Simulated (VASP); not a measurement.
# Hf2ZrGe2 (P-6m2) in VASP: a series of runs

Hf2ZrGe2 is run at these levels: PBE; tasks: single point.

All numbers are computed with VASP 6.6.1; they aren't measurements. Logs are shortened: lines on timing, memory, paths and dates and some standing lists are left out, and cuts for length are marked.

**1. The cell of the first run**

It takes space group P-6m2 (No. 187, hexagonal). The conventional cell has a = 5.143 Å, b = 5.143 Å, c = 7.371 Å, α = 90.00°, β = 90.00°, γ = 120.00°. Within 3.9 Å of Zr (site symmetry -6m2) lie 6 Hf at 2.97 Å and 6 Ge at 3.88 Å. Within 3.3 Å of Hf (site symmetry -6m2) lie 2 Ge at 2.49 Å and 3 Zr at 2.97 Å and 3 Hf at 2.97 Å. Within 3.9 Å of Hf (site symmetry -6m2) lie 3 Zr at 2.97 Å and 3 Hf at 2.97 Å and 6 Ge at 3.88 Å. Ge (site symmetry 3m) has 1 Ge at 2.38 Å and 1 Hf at 2.49 Å within 3.1 Å.

The cell was generated, and may not be a known phase.

**2. Single point, PBE**

File INCAR:

```
SYSTEM = Hf2ZrGe2
  ALGO = Normal
  EDIFF = 1E-6
  ENCUT = 500
  GGA = PE
  GGA_COMPAT = .FALSE.
  ISIF = 2
  ISMEAR = 0
  LASPH = .TRUE.
  LCHARG = .FALSE.
  LREAL = .FALSE.
  LWAVE = .FALSE.
  NBANDS = 38
  NELM = 120
  PREC = Accurate
  SIGMA = 0.2
```

File KPOINTS:

```
k-points
0
G
  5 5 2
  0 0 0
```

File POSCAR:

```
Hf2ZrGe2
1.0
    5.1430450744     -0.0000000037      0.0000000000
   -2.5715225340      4.4540076891      0.0000000000
    0.0000000000      0.0000000000      7.3710681584
Zr Hf Ge
1 2 2
Direct
    0.6666666667      0.3333333333      0.5000000000
    0.0000000000      0.0000000000      0.5000000000
    0.3333333333      0.6666666667      0.5000000000
    0.0000000000      0.0000000000      0.1616026672
    0.0000000000      0.0000000000      0.8383973328
```

Potentials or basis: VASP PAW PBE potentials, release 64 (Zr_sv, Hf_pv, Ge_d).

On the command line:

```sh
$ cat potpaw_PBE.64/Zr_sv/POTCAR potpaw_PBE.64/Hf_pv/POTCAR potpaw_PBE.64/Ge_d/POTCAR > POTCAR
$ mpirun -np 1 vasp_std > vasp.out
```

OUTCAR:

```text
SYSTEM = Hf2ZrGe2
   EDIFF = 1E-6
   ENCUT = 500
   GGA = PE
   ISIF = 2
   ISMEAR = 0
   LASPH = .TRUE.
   LREAL = .FALSE.
   NELM = 120
   PREC = Accurate

 ion  position               nearest neighbor table
   1  0.667  0.333  0.500-   3 2.97   2 2.97   3 2.97   2 2.97   2 2.97   3 2.97
   2  0.000  0.000  0.500-   4 2.49   5 2.49   1 2.97   3 2.97   1 2.97   3 2.97   1 2.97   3 2.97

   3  0.333  0.667  0.500-   1 2.97   2 2.97   1 2.97   2 2.97   2 2.97   1 2.97
   4  0.000  0.000  0.162-   5 2.38   2 2.49
   5  0.000  0.000  0.838-   4 2.38   2 2.49

  LATTYP: Found a hexagonal cell.
 ALAT       =     5.1430450744
 C/A-ratio  =     1.4332108803

  Lattice vectors:

 A1 = (   5.1430450744,  -0.0000000037,   0.0000000000)
 A2 = (  -2.5715225340,   4.4540076891,   0.0000000000)
 A3 = (   0.0000000000,   0.0000000000,   7.3710681584)

Analysis of symmetry for initial positions (statically):
=====================================================================
 Subroutine PRICEL returns:
 Original cell was already a primitive cell.

 Routine SETGRP: Setting up the symmetry group for a
 hexagonal supercell.

 Subroutine GETGRP returns: Found 12 space group operations
 (whereof 12 operations were pure point group operations)
 out of a pool of 24 trial point group operations.

The static configuration has the point symmetry D_3h.

Analysis of symmetry for dynamics (positions and initial velocities):
=====================================================================
 Subroutine PRICEL returns:
 Original cell was already a primitive cell.

 Routine SETGRP: Setting up the symmetry group for a
 hexagonal supercell.

 Subroutine GETGRP returns: Found 12 space group operations
 (whereof 12 operations were pure point group operations)
 out of a pool of 24 trial point group operations.

The dynamic configuration has the point symmetry D_3h.

 Subroutine INISYM returns: Found 12 space group operations
 (whereof 12 operations are pure point group operations),
 and found     1 'primitive' translations

----------------------------------------------------------------------------------------

                                     Primitive cell

  volume of cell :     168.8503

  direct lattice vectors                    reciprocal lattice vectors
     5.143045074 -0.000000004  0.000000000     0.194437339  0.112258450  0.000000000
    -2.571522534  4.454007689  0.000000000     0.000000000  0.224516900  0.000000000
     0.000000000  0.000000000  7.371068158     0.000000000  0.000000000  0.135665548

  length of vectors
     5.143045074  5.143045074  7.371068158     0.224516900  0.224516900  0.135665548

  position of ions in fractional coordinates (direct lattice)
     0.666666667  0.333333333  0.500000000
     0.000000000  0.000000000  0.500000000
     0.333333333  0.666666667  0.500000000
     0.000000000  0.000000000  0.161602667
     0.000000000  0.000000000  0.838397333

  ion indices of the primitive-cell ions
   primitive index   ion index
                 1           1
                 2           2
                 3           3
                 4           4
                 5           5

----------------------------------------------------------------------------------------

 KPOINTS: k-points

Automatic generation of k-mesh.
 Grid dimensions read from file:
 generate k-points for:    5    5    2

 Generating k-lattice:

  Cartesian coordinates                     Fractional coordinates (reciprocal lattice)
     0.038887468  0.022451690  0.000000000     0.200000000 -0.000000000  0.000000000
     0.000000000  0.044903380  0.000000000     0.000000000  0.200000000  0.000000000
     0.000000000  0.000000000  0.067832774     0.000000000  0.000000000  0.500000000

  Length of vectors
     0.044903380  0.044903380  0.067832774

  Shift w.r.t. Gamma in fractional coordinates (k-lattice)
     0.000000000  0.000000000  0.000000000

 Subroutine IBZKPT returns following result:
 ===========================================

 Found     10 irreducible k-points:

 Following reciprocal coordinates:
            Coordinates               Weight
  0.000000  0.000000  0.000000      1.000000
  0.200000  0.000000  0.000000      6.000000
  0.400000  0.000000  0.000000      6.000000
  0.200000  0.200000  0.000000      6.000000
  0.400000  0.200000  0.000000      6.000000
  0.000000  0.000000  0.500000      1.000000
  0.200000  0.000000  0.500000      6.000000
  0.400000  0.000000  0.500000      6.000000
  0.200000  0.200000  0.500000      6.000000
  0.400000  0.200000  0.500000      6.000000
   k-points           NKPTS =     10   k-points in BZ     NKDIM =     10   number of bands    NBANDS=     38
   number of dos      NEDOS =    301   number of ions     NIONS =      5
   total plane-waves  NPLWV =  86400
   dimension x,y,z NGX =    40 NGY =   40 NGZ =   54
   dimension x,y,z NGXF=    80 NGYF=   80 NGZF=  108
   ions per type =               1   2   2
   NGX,Y,Z   is equivalent  to a cutoff of  12.93, 12.93, 12.18 a.u.
   NGXF,Y,Z  is equivalent  to a cutoff of  25.86, 25.86, 24.36 a.u.
 SYSTEM =  Hf2ZrGe2
   PREC   = accura    normal or accurate (medium, high low for compatibility)
   ISTART =      0    job   : 0-new  1-cont  2-samecut
   ICHARG =      2    charge: 1-file 2-atom 10-const
   ISPIN  =      1    spin polarized calculation?
   LNONCOLLINEAR =      F non collinear calculations
   LSORBIT =      F    spin-orbit coupling
   LASPH  =      T    aspherical Exc in radial PAW
   ENCUT  =  500.0 eV  36.75 Ry    6.06 a.u.   9.38  9.38 13.44*2*pi/ulx,y,z
   NELM   =    120;   NELMIN=  2; NELMDL= -5     # of ELM steps
   EDIFF  = 0.1E-05   stopping-criterion for ELM
   LREAL  =      F    real-space projection
   EDIFFG = 0.1E-04   stopping-criterion for IOM
   NSW    =      0    number of steps for IOM
   IBRION =     -1    ionic relax: 0-MD 1-quasi-New 2-CG
   NFREE  =      0    steps in history (QN), initial steepest desc. (CG)
   ISIF   =      2    stress and relaxation
   ISYM   =      2    0-nonsym 1-usesym 2-fastsym
   POTIM  = 0.5000    time-step for ionic-motion
   TEBEG  =    0.0;   TEEND  =   0.0 temperature during run
   PSTRESS=    0.0 pullay stress
   NELECT =      60.0000    total number of electrons
   NUPDOWN=      -1.0000    fix difference up-down
   EMIN   =  10.00;   EMAX   =-10.00  energy-range for DOS
   EFERMI =   0.00;   METHOD = LEGACY
   ISMEAR =     0;   SIGMA  =   0.20  broadening in eV -4-tet -1-fermi 0-gaus
   EFERMI_NEDOS =   21; number of points for ismear=-14 and -15
   IALGO  =     38    algorithm
   IMIX   =      4    mixing-type and parameters
     AMIX     =   0.40;   BMIX     =  1.00
     AMIX_MAG =   1.60;   BMIX_MAG =  1.00
  volume/ion in A,a.u.               =      33.77       227.89
  Fermi-wavevector in a.u.,A,eV,Ry     =   1.159555  2.191241 18.293955  1.344568
  Thomas-Fermi vector in A             =   2.296146
   LORBIT       =      0    0 simple, 1 ext, 2 COOP (PROOUT), +10 PAW based schemes
   GGA     = PE    functional components
   LHFCALC =     F    Hartree Fock is set to
   AEXX    =    0.0000 exact exchange contribution
   IVDW    =     0    specifies the selected vdW correction
   LEPSILON=     F    determine dielectric tensor
   LRPA    =     F    only Hartree local field effects (RPA)
 non-spin polarized calculation
 Gauss-broadening in eV      SIGMA  =   0.20
  energy-cutoff  :      500.00
  volume of cell :      168.85
 maximum number of plane-waves:      4310
 NGX is ok and might be reduce to    40

 number of electron      59.9999986 magnetization

 Free energy of the ion-electron system (eV)
  ---------------------------------------------------
  ext. energy  EPLUGINS =         0.00000000
  ---------------------------------------------------
  free energy    TOTEN  =       -33.15693172 eV

  energy without entropy =      -33.09479047  energy(sigma->0) =      -33.12586109

 E-fermi :   2.4981     XC(G=0):  -8.5159

 val. band max:        2.4560498791   @ k =   0.0000   0.0000   0.0000
 cond. band min:       2.5805321930   @ k =   0.4000   0.0000   0.5000
 fundamental gap:      0.1244823139
 Fermi energy:         2.4981206569

 k-point     1 :       0.0000    0.0000    0.0000
  band No.  band energies     occupation
      1     -46.6402      2.00000
      2     -28.9753      2.00000
      3     -28.6729      2.00000
      4     -28.6729      2.00000
      5     -27.6875      2.00000
      6     -27.5359      2.00000
[... 30 lines left out ...]
     37       4.0607      0.00000
     38       4.6199      0.00000

 k-point     2 :       0.2000    0.0000    0.0000
  band No.  band energies     occupation
      1     -46.6405      2.00000
      2     -28.9741      2.00000
      3     -28.6867      2.00000
      4     -28.6615      2.00000
      5     -27.6882      2.00000
      6     -27.5326      2.00000
[... 30 lines left out ...]
     37       4.3668      0.00000
     38       4.4285      0.00000

 k-point     3 :       0.4000    0.0000    0.0000
  band No.  band energies     occupation
      1     -46.6411      2.00000
      2     -28.9722      2.00000
      3     -28.7084      2.00000
      4     -28.6314      2.00000
      5     -27.6892      2.00000
      6     -27.5470      2.00000
[... 30 lines left out ...]
     37       5.0364      0.00000
     38       5.6651      0.00000

 k-point     4 :       0.2000    0.2000    0.0000
  band No.  band energies     occupation
      1     -46.6410      2.00000
      2     -28.9726      2.00000
      3     -28.6946      2.00000
      4     -28.6460      2.00000
      5     -27.6890      2.00000
      6     -27.5588      2.00000
[... 30 lines left out ...]
     37       4.4880      0.00000
     38       4.6206      0.00000
[... 129 lines left out ...]
      4     -28.6314      2.00000
      5     -27.6903      2.00000
      6     -27.5470      2.00000
[... 30 lines left out ...]
     37       4.8095      0.00000
     38       5.1583      0.00000

 k-point     9 :       0.2000    0.2000    0.5000
  band No.  band energies     occupation
      1     -46.6410      2.00000
      2     -28.9726      2.00000
      3     -28.6946      2.00000
      4     -28.6460      2.00000
      5     -27.6901      2.00000
      6     -27.5588      2.00000
[... 30 lines left out ...]
     37       4.8001      0.00000
     38       4.9023      0.00000

 k-point    10 :       0.4000    0.2000    0.5000
  band No.  band energies     occupation
      1     -46.6412      2.00000
      2     -28.9716      2.00000
      3     -28.6970      2.00000
      4     -28.6312      2.00000
      5     -27.6905      2.00000
      6     -27.5863      2.00000
[... 30 lines left out ...]
     37       4.8437      0.00000
     38       5.8027      0.00000

------------------------ aborting loop because EDIFF is reached ----------------------------------------

  FORCE on cell =-STRESS in cart. coord.  units (eV):
  Direction    XX          YY          ZZ          XY          YZ          ZX
  --------------------------------------------------------------------------------------
  -------------------------------------------------------------------------------------
  Total       -0.2498099     -0.2498099     -0.0692127      0.0000000      0.0000000      0.0000000
  in kB       -2.3703831     -2.3703831     -0.6567421      0.0000000      0.0000000      0.0000000
  external PRESSURE =      -1.7991694 kB  Pullay stress =       0.0000000 kB

 VOLUME and BASIS-vectors are now :
 -----------------------------------------------------------------------------
  energy-cutoff  :      500.00
  volume of cell :      168.85
      direct lattice vectors                 reciprocal lattice vectors
     5.143045074 -0.000000004  0.000000000     0.194437339  0.112258450  0.000000000
    -2.571522534  4.454007689  0.000000000     0.000000000  0.224516900  0.000000000
     0.000000000  0.000000000  7.371068158     0.000000000  0.000000000  0.135665548

 POSITION                                       TOTAL-FORCE (eV/Angst)
 -----------------------------------------------------------------------------------
      2.57152      1.48467      3.68553         0.000000      0.000000      0.000000
      0.00000      0.00000      3.68553         0.000000     -0.000000      0.000000
      0.00000      2.96934      3.68553        -0.000000     -0.000000      0.000000
      0.00000      0.00000      1.19118        -0.000000     -0.000000     -0.000718
      0.00000      0.00000      6.17988         0.000000     -0.000000      0.000718
 -----------------------------------------------------------------------------------
    total drift:                               -0.000000      0.000000      0.000000

  FREE ENERGIE OF THE ION-ELECTRON SYSTEM (eV)
  ---------------------------------------------------
  free  energy   TOTEN  =       -33.1569317151 eV

  energy  without entropy=      -33.0947904711  energy(sigma->0) =      -33.12586109
```

Run time: 84 s. Hardware: 1 thread of Intel Xeon (Emerald Rapids), shared host; peak memory 0.31 GiB.

What came out:

```
Free energy            : -33.1569 eV
Pressure               : -0.2 GPa
Band gap on the k mesh : zero (bands 30 and 31 overlap by 0.81 eV)
```

Stress tensor (GPa, compression positive):
```
-0.24  0.00  0.00
 0.00 -0.24  0.00
 0.00  0.00 -0.07
```

Levels at points of the mesh, in eV from the Fermi level:
| k point | band 27 | band 28 | band 29 | band 30 | band 31 | band 32 | band 33 | band 34 |
| --- | --- | --- | --- | --- | --- | --- | --- | --- |
| (0.00, 0.00, 0.00) | -0.81 | -0.81 | -0.04 | -0.04 | 0.22 | 0.22 | 0.28 | 0.95 |
| (0.00, 0.00, 0.50) | -0.45 | -0.45 | -0.06 | -0.06 | 0.26 | 0.26 | 0.46 | 1.56 |

Caveat: the k points lie up to 0.43 Å⁻¹ apart, too coarse for converged energies and pressures of a metal; spin-orbit coupling is left out, which moves the levels of the heavy elements.

**3. Single point, PBE**

This run uses another cell than the first one, of 27.40 Å³/atom.

File INCAR:

```
  PREC = Accurate
  ENCUT = 500
  EDIFF = 1E-6
  ISMEAR = 0
  SIGMA = 0.2
  LREAL = F
  LASPH = T
  NELM = 120
  ALGO = Normal
  ISIF = 2
  LWAVE = F
  LCHARG = F
  GGA = PE
  NBANDS = 38
  GGA_COMPAT = F
```

File KPOINTS:

```
Automatic mesh
0
Gamma
  5 5 3
```

File POSCAR:

```
Hf2ZrGe2
1.0
    4.6103999366      0.0000000032      0.0000000000
   -2.3051999711      3.9927234651      0.0000000000
    0.0000000000      0.0000000000      7.4418690653
Zr Hf Ge
1 2 2
Direct
    0.0000000000      0.0000000000      0.5000000000
    0.3333333333      0.6666666667      0.5000000000
    0.6666666667      0.3333333333      0.0000000000
    0.0000000000      0.0000000000      0.1581998084
    0.0000000000      0.0000000000      0.8418001916
```

Potentials or basis: VASP PAW PBE potentials, release 64 (Zr_sv, Hf_pv, Ge_d).

On the command line:

```sh
$ cat potpaw_PBE.64/Zr_sv/POTCAR potpaw_PBE.64/Hf_pv/POTCAR potpaw_PBE.64/Ge_d/POTCAR > POTCAR
$ mpirun -np 1 vasp_std > vasp.out
```

It took 83 s on 1 thread of Intel Xeon 8481C, shared host; peak memory 0.27 GiB.

The run converged. Its results:

```yaml
Free_energy: -32.3984 eV
Pressure: 0.2 GPa
Largest_force: 0.051 eV/Å
Band_gap_on_the_k_mesh: zero (bands 30 and 31 overlap by 0.35 eV)
```

Forces on the atoms (eV/Å):
```
Zr   0.000  0.000  0.000
Hf   0.000  0.000  0.000
Hf   0.000  0.000  0.000
Ge   0.000  0.000 -0.051
Ge   0.000  0.000  0.051
```

Stress tensor (GPa, compression positive):
```
0.13 0.00 0.00
0.00 0.13 0.00
0.00 0.00 0.45
```

Levels at points of the mesh, in eV from the Fermi level:
| k point | band 27 | band 28 | band 29 | band 30 | band 31 | band 32 |
| --- | --- | --- | --- | --- | --- | --- |
| (0.00, 0.00, 0.00) | -1.13 | -1.13 | 0.18 | 0.18 | 0.35 | 0.71 |

Caveat: spin-orbit coupling is left out, which moves the levels of the heavy elements.

The gap in the log of VASP goes by the Fermi energy; the results here count the filled bands.